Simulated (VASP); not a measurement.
# PaSi3 (Pm-3m) in VASP: notebook

Runs on PaSi3. Level: LDA. Tasks: single point.

Program: VASP 6.6.1. These are calculated values, not measurements. Logs are shortened: lines on timing, memory, paths and dates and some standing lists are left out, and cuts for length are marked.

## (1) The cell of the first run

Symmetry: Pm-3m, No. 221, cubic system. The conventional cell has a = 4.289 Å, b = 4.289 Å, c = 4.289 Å, α = 90.00°, β = 90.00°, γ = 90.00°. Pa (site symmetry m-3m) has 12 Si at 3.03 Å within 4.0 Å. Si (site symmetry 4/mmm) has 4 Pa at 3.03 Å and 8 Si at 3.03 Å within 4.0 Å.

## (2) Single point, LDA, collinear spin

The input, INCAR:

```
  PREC = Accurate
  ENCUT = 520
  EDIFF = 1E-6
  ISMEAR = 0
  SIGMA = 0.05
  LREAL = F
  LASPH = T
  NELM = 150
  ALGO = Normal
  ISIF = 2
  LWAVE = F
  LCHARG = F
  ISPIN = 2
  MAGMOM = 2 0 0 0
  LORBIT = 11
  LMAXMIX = 6
  NBANDS = 24
```

The input, KPOINTS:

```
regular mesh
0
Gamma
  8 8 8
```

The input, POSCAR:

```
PaSi3
1.0
    4.2888479727      0.0000000000      0.0000000000
    0.0000000000      4.2888479727      0.0000000000
    0.0000000000      0.0000000000      4.2888479727
Pa Si
1 3
Direct
    0.0000000000      0.0000000000      0.0000000000
    0.0000000000      0.5000000000      0.5000000000
    0.5000000000      0.5000000000      0.0000000000
    0.5000000000      0.0000000000      0.5000000000
```

Potentials or basis: VASP PAW LDA potentials, release 64 (Pa, Si).

On the command line:

```console
> cat potpaw_LDA.64/Pa/POTCAR potpaw_LDA.64/Si/POTCAR > POTCAR
> mpirun -np 1 vasp_std > vasp.out
```

OUTCAR:

```text
PREC = Accurate
   ENCUT = 520
   EDIFF = 1E-6
   ISMEAR = 0
   LREAL = F
   LASPH = T
   NELM = 150
   ISIF = 2
   ISPIN = 2
   LORBIT = 11

 ion  position               nearest neighbor table
   1  0.000  0.000  0.000-   2 3.03   3 3.03   4 3.03   2 3.03   4 3.03   2 3.03   3 3.03   2 3.03
                             3 3.03   4 3.03   4 3.03   3 3.03
   2  0.000  0.500  0.500-   1 3.03   3 3.03   4 3.03   1 3.03   3 3.03   1 3.03   4 3.03   1 3.03
                             3 3.03   4 3.03   3 3.03   4 3.03
   3  0.500  0.500  0.000-   1 3.03   2 3.03   4 3.03   2 3.03   4 3.03   1 3.03   4 3.03   4 3.03
                             1 3.03   2 3.03   2 3.03   1 3.03
   4  0.500  0.000  0.500-   1 3.03   2 3.03   3 3.03   1 3.03   3 3.03   2 3.03   3 3.03   3 3.03
                             1 3.03   2 3.03   1 3.03   2 3.03

  LATTYP: Found a simple cubic cell.
 ALAT       =     4.2888479727

  Lattice vectors:

 A1 = (   4.2888479727,   0.0000000000,   0.0000000000)
 A2 = (   0.0000000000,   4.2888479727,   0.0000000000)
 A3 = (   0.0000000000,   0.0000000000,   4.2888479727)

Analysis of symmetry for initial positions (statically):
=====================================================================
 Subroutine PRICEL returns:
 Original cell was already a primitive cell.

 Routine SETGRP: Setting up the symmetry group for a
 simple cubic supercell.

 Subroutine GETGRP returns: Found 48 space group operations
 (whereof 48 operations were pure point group operations)
 out of a pool of 48 trial point group operations.

The static configuration has the point symmetry O_h .

Analysis of symmetry for dynamics (positions and initial velocities):
=====================================================================
 Subroutine PRICEL returns:
 Original cell was already a primitive cell.

 Routine SETGRP: Setting up the symmetry group for a
 simple cubic supercell.

 Subroutine GETGRP returns: Found 48 space group operations
 (whereof 48 operations were pure point group operations)
 out of a pool of 48 trial point group operations.

The dynamic configuration has the point symmetry O_h .

Analysis of structural, dynamic, and magnetic symmetry:
=====================================================================
 Subroutine PRICEL returns:
 Original cell was already a primitive cell.

 Routine SETGRP: Setting up the symmetry group for a
 simple cubic supercell.

 Subroutine GETGRP returns: Found 48 space group operations
 (whereof 48 operations were pure point group operations)
 out of a pool of 48 trial point group operations.

The overall configuration has the point symmetry O_h .

 Subroutine INISYM returns: Found 48 space group operations
 (whereof 48 operations are pure point group operations),
 and found     1 'primitive' translations

----------------------------------------------------------------------------------------

                                     Primitive cell

  volume of cell :      78.8900

  direct lattice vectors                    reciprocal lattice vectors
     4.288847973  0.000000000  0.000000000     0.233162846  0.000000000  0.000000000
     0.000000000  4.288847973  0.000000000     0.000000000  0.233162846  0.000000000
     0.000000000  0.000000000  4.288847973     0.000000000  0.000000000  0.233162846

  length of vectors
     4.288847973  4.288847973  4.288847973     0.233162846  0.233162846  0.233162846

  position of ions in fractional coordinates (direct lattice)
     0.000000000  0.000000000  0.000000000
     0.000000000  0.500000000  0.500000000
     0.500000000  0.500000000  0.000000000
     0.500000000  0.000000000  0.500000000

  ion indices of the primitive-cell ions
   primitive index   ion index
                 1           1
                 2           2
                 3           3
                 4           4

----------------------------------------------------------------------------------------

 KPOINTS: regular mesh

Automatic generation of k-mesh.
 Grid dimensions read from file:
 generate k-points for:    8    8    8

 Generating k-lattice:

  Cartesian coordinates                     Fractional coordinates (reciprocal lattice)
     0.029145356  0.000000000  0.000000000     0.125000000  0.000000000  0.000000000
     0.000000000  0.029145356  0.000000000     0.000000000  0.125000000  0.000000000
     0.000000000  0.000000000  0.029145356     0.000000000  0.000000000  0.125000000

  Length of vectors
     0.029145356  0.029145356  0.029145356

  Shift w.r.t. Gamma in fractional coordinates (k-lattice)
     0.000000000  0.000000000  0.000000000

 Subroutine IBZKPT returns following result:
 ===========================================

 Found     35 irreducible k-points:

 Following reciprocal coordinates:
            Coordinates               Weight
  0.000000  0.000000  0.000000      1.000000
  0.125000  0.000000  0.000000      6.000000
  0.250000  0.000000  0.000000      6.000000
  0.375000  0.000000  0.000000      6.000000
  0.500000  0.000000  0.000000      3.000000
  0.125000  0.125000  0.000000     12.000000
[... 16 lines left out ...]
  0.375000  0.375000  0.125000     24.000000
  0.500000  0.375000  0.125000     24.000000
 [... further k-points ...]
   k-points           NKPTS =     35   k-points in BZ     NKDIM =     35   number of bands    NBANDS=     24
   number of dos      NEDOS =    301   number of ions     NIONS =      4
   total plane-waves  NPLWV =  32768
   dimension x,y,z NGX =    32 NGY =   32 NGZ =   32
   dimension x,y,z NGXF=    64 NGYF=   64 NGZF=   64
   ions per type =               1   3
   NGX,Y,Z   is equivalent  to a cutoff of  12.40, 12.40, 12.40 a.u.
   NGXF,Y,Z  is equivalent  to a cutoff of  24.81, 24.81, 24.81 a.u.
 SYSTEM =  unknown system
   PREC   = accura    normal or accurate (medium, high low for compatibility)
   ISTART =      0    job   : 0-new  1-cont  2-samecut
   ICHARG =      2    charge: 1-file 2-atom 10-const
   ISPIN  =      2    spin polarized calculation?
   LNONCOLLINEAR =      F non collinear calculations
   LSORBIT =      F    spin-orbit coupling
   LASPH  =      T    aspherical Exc in radial PAW
   ENCUT  =  520.0 eV  38.22 Ry    6.18 a.u.   7.97  7.97  7.97*2*pi/ulx,y,z
   NELM   =    150;   NELMIN=  2; NELMDL= -5     # of ELM steps
   EDIFF  = 0.1E-05   stopping-criterion for ELM
   LREAL  =      F    real-space projection
   EDIFFG = 0.1E-04   stopping-criterion for IOM
   NSW    =      0    number of steps for IOM
   IBRION =     -1    ionic relax: 0-MD 1-quasi-New 2-CG
   NFREE  =      0    steps in history (QN), initial steepest desc. (CG)
   ISIF   =      2    stress and relaxation
   ISYM   =      2    0-nonsym 1-usesym 2-fastsym
   POTIM  = 0.5000    time-step for ionic-motion
   TEBEG  =    0.0;   TEEND  =   0.0 temperature during run
   PSTRESS=    0.0 pullay stress
   NELECT =      25.0000    total number of electrons
   NUPDOWN=      -1.0000    fix difference up-down
   EMIN   =  10.00;   EMAX   =-10.00  energy-range for DOS
[... 5 lines left out ...]
     AMIX     =   0.40;   BMIX     =  1.00
     AMIX_MAG =   1.60;   BMIX_MAG =  1.00
  volume/ion in A,a.u.               =      19.72       133.09
  Fermi-wavevector in a.u.,A,eV,Ry     =   1.116128  2.109177 16.949359  1.245743
  Thomas-Fermi vector in A             =   2.252740
   LORBIT       =     11    0 simple, 1 ext, 2 COOP (PROOUT), +10 PAW based schemes
   GGA     = CA    functional components
   LHFCALC =     F    Hartree Fock is set to
   AEXX    =    0.0000 exact exchange contribution
   IVDW    =     0    specifies the selected vdW correction
   LEPSILON=     F    determine dielectric tensor
   LRPA    =     F    only Hartree local field effects (RPA)
 spin polarized calculation
 Gauss-broadening in eV      SIGMA  =   0.05
  energy-cutoff  :      520.00
  volume of cell :       78.89
 maximum number of plane-waves:      2176
 NGX is ok and might be reduce to    32
   NGX = 15   NGY = 15   NGZ = 15

 number of electron      25.0000006 magnetization       0.0028366

 number of electron      25.0000006 magnetization      -0.0006082

 Free energy of the ion-electron system (eV)
  ---------------------------------------------------
  ext. energy  EPLUGINS =         0.00000000
  ---------------------------------------------------
  free energy    TOTEN  =       -29.67306065 eV

  energy without entropy =      -29.67143243  energy(sigma->0) =      -29.67224654

 E-fermi :   8.9911     XC(G=0): -11.0007

 val. band max:        8.9842324324   @ k =   0.5000   0.5000   0.1250
 cond. band min:       9.0109949157   @ k =   0.5000   0.1250   0.1250
 fundamental gap:      0.0267624833
 Fermi energy:         8.9910553531

 spin component 1

 k-point     1 :       0.0000    0.0000    0.0000
  band No.  band energies     occupation
      1     -32.5973      1.00000
      2      -9.2224      1.00000
      3      -9.2224      1.00000
      4      -9.2224      1.00000
      5      -2.0610      1.00000
      6       3.4394      1.00000
[... 637 lines left out ...]
     23      13.2039      0.00000
     24      13.8475      0.00000

 [... further k-points ...]

 spin component 2

 k-point     1 :       0.0000    0.0000    0.0000
  band No.  band energies     occupation
      1     -32.5972      1.00000
      2      -9.2226      1.00000
      3      -9.2226      1.00000
      4      -9.2226      1.00000
      5      -2.0610      1.00000
      6       3.4394      1.00000
[... 637 lines left out ...]
     23      13.2040      0.00000
     24      13.8475      0.00000

 [... further k-points ...]
[... 5 lines left out ...]
  --------------------------------------------------------------------------------------
  -------------------------------------------------------------------------------------
  Total       -7.8103286     -7.8103286     -7.8103286     -0.0000000      0.0000000     -0.0000000
  in kB     -158.6199949   -158.6199949   -158.6199949     -0.0000000      0.0000000     -0.0000000
  external PRESSURE =    -158.6199949 kB  Pullay stress =       0.0000000 kB

 VOLUME and BASIS-vectors are now :
 -----------------------------------------------------------------------------
  energy-cutoff  :      520.00
  volume of cell :       78.89
      direct lattice vectors                 reciprocal lattice vectors
     4.288847973  0.000000000  0.000000000     0.233162846  0.000000000  0.000000000
     0.000000000  4.288847973  0.000000000     0.000000000  0.233162846  0.000000000
     0.000000000  0.000000000  4.288847973     0.000000000  0.000000000  0.233162846

 POSITION                                       TOTAL-FORCE (eV/Angst)
 -----------------------------------------------------------------------------------
      0.00000      0.00000      0.00000         0.000000      0.000000      0.000000
      0.00000      2.14442      2.14442         0.000000      0.000000      0.000000
      2.14442      2.14442      0.00000         0.000000      0.000000      0.000000
      2.14442      0.00000      2.14442         0.000000      0.000000      0.000000
 -----------------------------------------------------------------------------------
    total drift:                               -0.000000      0.000000     -0.000000

  FREE ENERGIE OF THE ION-ELECTRON SYSTEM (eV)
  ---------------------------------------------------
  free  energy   TOTEN  =       -29.6730606522 eV

  energy  without entropy=      -29.6714324255  energy(sigma->0) =      -29.67224654

 total charge

# of ion       s       p       d       f       tot
--------------------------------------------------
    1        2.130   5.875   1.205   1.474  10.684
    2        0.823   0.757   0.000   0.000   1.580
    3        0.823   0.757   0.000   0.000   1.580
    4        0.823   0.757   0.000   0.000   1.580
--------------------------------------------------
tot          4.600   8.145   1.205   1.474  15.424

 magnetization (x)

# of ion       s       p       d       f       tot
--------------------------------------------------
    1        0.000  -0.000  -0.000   0.000   0.000
    2       -0.000  -0.000   0.000   0.000  -0.000
    3       -0.000  -0.000   0.000   0.000  -0.000
    4       -0.000  -0.000   0.000   0.000  -0.000
--------------------------------------------------
tot          0.000  -0.000  -0.000   0.000   0.000
```

It took 46 s on 1 thread of Intel Xeon 6975P-C (Granite Rapids), shared host; peak memory 0.23 GiB.

What came out:

* Free energy: -29.6731 eV
* Pressure: -15.9 GPa
* Net moment: 0.00 μB per cell
* Valence electrons inside the program's atomic spheres: Pa 10.68; Si 1.58

Levels at points of the mesh, in eV from the Fermi level:
Spin up:
```csv
k point,band 10,band 11,band 12,band 13,band 14,band 15,band 16,band 17
"(0.00, 0.00, 0.00)",-2.70,-0.38,-0.38,-0.38,1.19,1.20,1.20,1.20
"(0.50, 0.00, 0.00)",-2.94,-0.79,-0.79,-0.07,0.74,0.93,1.23,1.23
"(0.50, 0.50, 0.00)",-2.19,-1.03,-0.68,-0.26,-0.26,0.99,0.99,1.13
"(0.50, 0.50, 0.50)",-2.33,-2.33,0.82,0.82,0.82,1.15,1.15,1.15
```
Spin down:
| k point | band 9 | band 10 | band 11 | band 12 | band 13 | band 14 | band 15 | band 16 | band 17 | band 18 |
| --- | --- | --- | --- | --- | --- | --- | --- | --- | --- | --- |
| (0.00, 0.00, 0.00) | -2.70 | -2.70 | -0.38 | -0.38 | -0.38 | 1.19 | 1.20 | 1.20 | 1.20 | 1.75 |
| (0.50, 0.00, 0.00) | -3.33 | -2.94 | -0.79 | -0.79 | -0.07 | 0.74 | 0.93 | 1.23 | 1.23 | 1.81 |
| (0.50, 0.50, 0.00) | -2.19 | -2.19 | -1.03 | -0.68 | -0.26 | -0.26 | 0.99 | 0.99 | 1.13 | 1.34 |
| (0.50, 0.50, 0.50) | -2.33 | -2.33 | -2.33 | 0.82 | 0.82 | 0.82 | 1.15 | 1.15 | 1.15 | 1.53 |

Caveat: the cell stands under tension; spin-orbit coupling is left out, which moves the levels of the heavy elements.

(Part 1 of 2 ends here.)
